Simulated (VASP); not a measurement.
# InAs (F-43m) in VASP: further runs

The runs below take InAs through single point, with PBEsol+D3(BJ).

All numbers are computed with VASP 6.6.1; they aren't measurements. Logs are shortened: lines on timing, memory, paths and dates and some standing lists are left out, and cuts for length are marked.

**1. The cell of the first run**

Symmetry: F-43m, No. 216, cubic system. The conventional cell has a = 6.025 Å, b = 6.025 Å, c = 6.025 Å, α = 90.00°, β = 90.00°, γ = 90.00°. Within 3.4 Å of In (site symmetry -43m) lie 4 As at 2.61 Å. As (site symmetry -43m) has 4 In at 2.61 Å within 3.4 Å.

**2. Single point, PBEsol+D3(BJ)**

Input file INCAR:

```
ALGO = Normal
EDIFF = 1E-6
ENCUT = 500
GGA = PS
GGA_COMPAT = False
ISIF = 2
ISMEAR = 0
IVDW = 12
LASPH = True
LCHARG = True
LELF = True
LREAL = False
LVHAR = True
LWAVE = False
NBANDS = 16
NELM = 120
PREC = Accurate
SIGMA = 0.1
```

Input file KPOINTS:

```
k-points
0
Gamma
  10 10 10
```

Input file POSCAR:

```
InAs
1.0
    0.0000000000      3.0123726352      3.0123726352
    3.0123726352      0.0000000000      3.0123726352
    3.0123726352      3.0123726352      0.0000000000
In As
1 1
Direct
    0.0000000000      0.0000000000      0.0000000000
    0.2500000000      0.2500000000      0.2500000000
```

Potentials or basis: VASP PAW PBE potentials, release 64 (In_d, As).

On the command line:

```console
$ cat potpaw_PBE.64/In_d/POTCAR potpaw_PBE.64/As/POTCAR > POTCAR
$ mpirun -np 1 vasp_std > vasp.out
```

OUTCAR:

```text
EDIFF = 1E-6
   ENCUT = 500
   GGA = PS
   ISIF = 2
   ISMEAR = 0
   IVDW = 12
   LASPH = True
   LREAL = False
   NELM = 120
   PREC = Accurate
 IVDW          = 12

 ion  position               nearest neighbor table
   1  0.000  0.000  0.000-   2 2.61   2 2.61   2 2.61   2 2.61
   2  0.250  0.250  0.250-   1 2.61   1 2.61   1 2.61   1 2.61

  LATTYP: Found a face centered cubic cell.
 ALAT       =     6.0247452704

  Lattice vectors:

 A1 = (   0.0000000000,   3.0123726352,   3.0123726352)
 A2 = (   3.0123726352,   0.0000000000,   3.0123726352)
 A3 = (   3.0123726352,   3.0123726352,   0.0000000000)

Analysis of symmetry for initial positions (statically):
=====================================================================
 Subroutine PRICEL returns:
 Original cell was already a primitive cell.

 Routine SETGRP: Setting up the symmetry group for a
 face centered cubic supercell.

 Subroutine GETGRP returns: Found 24 space group operations
 (whereof 24 operations were pure point group operations)
 out of a pool of 48 trial point group operations.

The static configuration has the point symmetry T_d .

Analysis of symmetry for dynamics (positions and initial velocities):
=====================================================================
 Subroutine PRICEL returns:
 Original cell was already a primitive cell.

 Routine SETGRP: Setting up the symmetry group for a
 face centered cubic supercell.

 Subroutine GETGRP returns: Found 24 space group operations
 (whereof 24 operations were pure point group operations)
 out of a pool of 48 trial point group operations.

The dynamic configuration has the point symmetry T_d .

 Subroutine INISYM returns: Found 24 space group operations
 (whereof 24 operations are pure point group operations),
 and found     1 'primitive' translations

----------------------------------------------------------------------------------------

                                     Primitive cell

  volume of cell :      54.6709

  direct lattice vectors                    reciprocal lattice vectors
     0.000000000  3.012372635  3.012372635    -0.165982121  0.165982121  0.165982121
     3.012372635  0.000000000  3.012372635     0.165982121 -0.165982121  0.165982121
     3.012372635  3.012372635  0.000000000     0.165982121  0.165982121 -0.165982121

  length of vectors
     4.260138236  4.260138236  4.260138236     0.287489467  0.287489467  0.287489467

  position of ions in fractional coordinates (direct lattice)
     0.000000000  0.000000000  0.000000000
     0.250000000  0.250000000  0.250000000

  ion indices of the primitive-cell ions
   primitive index   ion index
                 1           1
                 2           2

----------------------------------------------------------------------------------------

 KPOINTS: k-points

Automatic generation of k-mesh.
 Grid dimensions read from file:
 generate k-points for:   10   10   10

 Generating k-lattice:

  Cartesian coordinates                     Fractional coordinates (reciprocal lattice)
    -0.016598212  0.016598212  0.016598212     0.100000000  0.000000000  0.000000000
     0.016598212 -0.016598212  0.016598212     0.000000000  0.100000000  0.000000000
     0.016598212  0.016598212 -0.016598212     0.000000000  0.000000000  0.100000000

  Length of vectors
     0.028748947  0.028748947  0.028748947

  Shift w.r.t. Gamma in fractional coordinates (k-lattice)
     0.000000000  0.000000000  0.000000000

 Subroutine IBZKPT returns following result:
 ===========================================

 Found     47 irreducible k-points:

 Following reciprocal coordinates:
            Coordinates               Weight
  0.000000  0.000000  0.000000      1.000000
  0.100000  0.000000  0.000000      8.000000
  0.200000  0.000000  0.000000      8.000000
  0.300000  0.000000  0.000000      8.000000
  0.400000  0.000000  0.000000      8.000000
  0.500000  0.000000  0.000000      4.000000
[... 16 lines left out ...]
  0.300000  0.300000  0.000000      6.000000
  0.400000  0.300000  0.000000     24.000000
 [... further k-points ...]
   k-points           NKPTS =     47   k-points in BZ     NKDIM =     47   number of bands    NBANDS=     16
   number of dos      NEDOS =    301   number of ions     NIONS =      2
   total plane-waves  NPLWV =  32768
   dimension x,y,z NGX =    32 NGY =   32 NGZ =   32
   dimension x,y,z NGXF=    64 NGYF=   64 NGZF=   64
   ions per type =               1   1
   NGX,Y,Z   is equivalent  to a cutoff of  12.49, 12.49, 12.49 a.u.
   NGXF,Y,Z  is equivalent  to a cutoff of  24.98, 24.98, 24.98 a.u.
 SYSTEM =  unknown system
   PREC   = accura    normal or accurate (medium, high low for compatibility)
   ISTART =      0    job   : 0-new  1-cont  2-samecut
   ICHARG =      2    charge: 1-file 2-atom 10-const
   ISPIN  =      1    spin polarized calculation?
   LNONCOLLINEAR =      F non collinear calculations
   LSORBIT =      F    spin-orbit coupling
   LASPH  =      T    aspherical Exc in radial PAW
   ENCUT  =  500.0 eV  36.75 Ry    6.06 a.u.   7.77  7.77  7.77*2*pi/ulx,y,z
   NELM   =    120;   NELMIN=  2; NELMDL= -5     # of ELM steps
   EDIFF  = 0.1E-05   stopping-criterion for ELM
   LREAL  =      F    real-space projection
   EDIFFG = 0.1E-04   stopping-criterion for IOM
   NSW    =      0    number of steps for IOM
   IBRION =     -1    ionic relax: 0-MD 1-quasi-New 2-CG
   NFREE  =      0    steps in history (QN), initial steepest desc. (CG)
   ISIF   =      2    stress and relaxation
   ISYM   =      2    0-nonsym 1-usesym 2-fastsym
   POTIM  = 0.5000    time-step for ionic-motion
   TEBEG  =    0.0;   TEEND  =   0.0 temperature during run
   PSTRESS=    0.0 pullay stress
   NELECT =      18.0000    total number of electrons
   NUPDOWN=      -1.0000    fix difference up-down
   EMIN   =  10.00;   EMAX   =-10.00  energy-range for DOS
   EFERMI =   0.00;   METHOD = LEGACY
   ISMEAR =     0;   SIGMA  =   0.10  broadening in eV -4-tet -1-fermi 0-gaus
   EFERMI_NEDOS =   21; number of points for ismear=-14 and -15
   IALGO  =     38    algorithm
   IMIX   =      4    mixing-type and parameters
     AMIX     =   0.40;   BMIX     =  1.00
     AMIX_MAG =   1.60;   BMIX_MAG =  1.00
  volume/ion in A,a.u.               =      27.34       184.47
  Fermi-wavevector in a.u.,A,eV,Ry     =   1.130439  2.136219 17.386768  1.277891
  Thomas-Fermi vector in A             =   2.267135
   LORBIT       =      0    0 simple, 1 ext, 2 COOP (PROOUT), +10 PAW based schemes
   GGA     = PS    functional components
   LHFCALC =     F    Hartree Fock is set to
   AEXX    =    0.0000 exact exchange contribution
   IVDW    =    12    specifies the selected vdW correction
   LEPSILON=     F    determine dielectric tensor
   LRPA    =     F    only Hartree local field effects (RPA)
 non-spin polarized calculation
 Gauss-broadening in eV      SIGMA  =   0.10
  energy-cutoff  :      500.00
  volume of cell :       54.67
 maximum number of plane-waves:      1411
   NGX = 15   NGY = 15   NGZ = 15

 number of electron      17.9999993 magnetization

 Free energy of the ion-electron system (eV)
  ---------------------------------------------------
  ext. energy  EPLUGINS =         0.00000000
  ---------------------------------------------------
  free energy    TOTEN  =        -8.47888488 eV

  energy without entropy =       -8.47868102  energy(sigma->0) =       -8.47878295

 E-fermi :   4.5260     XC(G=0):  -9.3328

 val. band max:        4.4855233327   @ k =   0.0000   0.0000   0.0000
 cond. band min:       5.3832876998   @ k =   0.5000   0.0000   0.0000
 fundamental gap:      0.8977643671
 Fermi energy:         4.5260156162

 k-point     1 :       0.0000    0.0000    0.0000
  band No.  band energies     occupation
      1      -9.8709      2.00000
      2      -9.8709      2.00000
      3      -9.8709      2.00000
      4      -9.7381      2.00000
      5      -9.7381      2.00000
      6      -7.4777      2.00000
[... 8 lines left out ...]
     15      14.1809      0.00000
     16      14.1809      0.00000

 k-point     2 :       0.1000    0.0000    0.0000
  band No.  band energies     occupation
      1      -9.8854      2.00000
      2      -9.8668      2.00000
      3      -9.8668      2.00000
      4      -9.7382      2.00000
      5      -9.7382      2.00000
      6      -7.3703      2.00000
[... 8 lines left out ...]
     15      13.4234      0.00000
     16      13.4234      0.00000

 k-point     3 :       0.2000    0.0000    0.0000
  band No.  band energies     occupation
      1      -9.9214      2.00000
      2      -9.8569      2.00000
      3      -9.8569      2.00000
      4      -9.7378      2.00000
      5      -9.7378      2.00000
      6      -7.0656      2.00000
[... 8 lines left out ...]
     15      12.9565      0.00000
     16      12.9565      0.00000

 k-point     4 :       0.3000    0.0000    0.0000
  band No.  band energies     occupation
      1      -9.9624      2.00000
      2      -9.8464      2.00000
      3      -9.8464      2.00000
      4      -9.7354      2.00000
      5      -9.7354      2.00000
      6      -6.6213      2.00000
[... 8 lines left out ...]
     15      13.2559      0.00000
     16      13.2559      0.00000
[... 324 lines left out ...]
 k-point    22 :      -0.2000    0.2000    0.0000
  band No.  band energies     occupation
      1      -9.9749      2.00000
      2      -9.8402      2.00000
      3      -9.8373      2.00000
      4      -9.7427      2.00000
      5      -9.7332      2.00000
      6      -6.4709      2.00000
[... 8 lines left out ...]
     15      14.2607      0.00000
     16      15.0390      0.00000

 k-point    23 :       0.3000    0.3000    0.0000
  band No.  band energies     occupation
      1     -10.0084      2.00000
      2      -9.8152      2.00000
      3      -9.8152      2.00000
      4      -9.7638      2.00000
      5      -9.7223      2.00000
      6      -6.3372      2.00000
[... 8 lines left out ...]
     15      15.1051      0.00000
     16      16.3297      0.00000

 k-point    24 :       0.4000    0.3000    0.0000
  band No.  band energies     occupation
      1     -10.0301      2.00000
      2      -9.8075      2.00000
      3      -9.8049      2.00000
      4      -9.7668      2.00000
      5      -9.7200      2.00000
      6      -5.9751      2.00000
[... 8 lines left out ...]
     15      15.5817      0.00000
     16      16.5220      0.00000

 [... further k-points ...]

------------------------ aborting loop because EDIFF is reached ----------------------------------------

 Edisp (eV)   -0.63820

 E8    (eV) :    -0.4390

  FORCE on cell =-STRESS in cart. coord.  units (eV):
  Direction    XX          YY          ZZ          XY          YZ          ZX
  --------------------------------------------------------------------------------------
  -------------------------------------------------------------------------------------
  Total       0.03440     0.03440     0.03440     0.00000     0.00000     0.00000
  in kB       1.00802     1.00802     1.00802     0.00000     0.00000     0.00000
  external pressure =        1.01 kB  Pullay stress =        0.00 kB

 VOLUME and BASIS-vectors are now :
 -----------------------------------------------------------------------------
  energy-cutoff  :      500.00
  volume of cell :       54.67
      direct lattice vectors                 reciprocal lattice vectors
     0.000000000  3.012372635  3.012372635    -0.165982121  0.165982121  0.165982121
     3.012372635  0.000000000  3.012372635     0.165982121 -0.165982121  0.165982121
     3.012372635  3.012372635  0.000000000     0.165982121  0.165982121 -0.165982121

 POSITION                                       TOTAL-FORCE (eV/Angst)
 -----------------------------------------------------------------------------------
      0.00000      0.00000      0.00000         0.000000      0.000000      0.000000
      1.50619      1.50619      1.50619        -0.000000     -0.000000     -0.000000
 -----------------------------------------------------------------------------------
    total drift:                               -0.000000     -0.000000     -0.000000

  FREE ENERGIE OF THE ION-ELECTRON SYSTEM (eV)
  ---------------------------------------------------
  free  energy   TOTEN  =        -9.1170853317 eV

  energy  without entropy=       -9.1168814764  energy(sigma->0) =       -9.11698340
```

It took 23 s on 1 thread of Intel Xeon (Emerald Rapids), shared host; peak memory 0.2 GiB.

What came out:

```
Free energy                : -9.1171 eV
Pressure                   : 0.1 GPa
Band gap on the k mesh     : zero (filled and empty bands touch)
Dispersion energy per atom : -0.319 eV
```

Caveat: semilocal functionals underestimate gaps, and a narrow one can read as zero; the PAW data sets were made with another functional, which shifts forces and pressure a little; spin-orbit coupling is left out, which moves the levels of the heavy elements.

[end of part 1 of 2]

The gap in the log of VASP goes by the Fermi energy; the results here count the filled bands.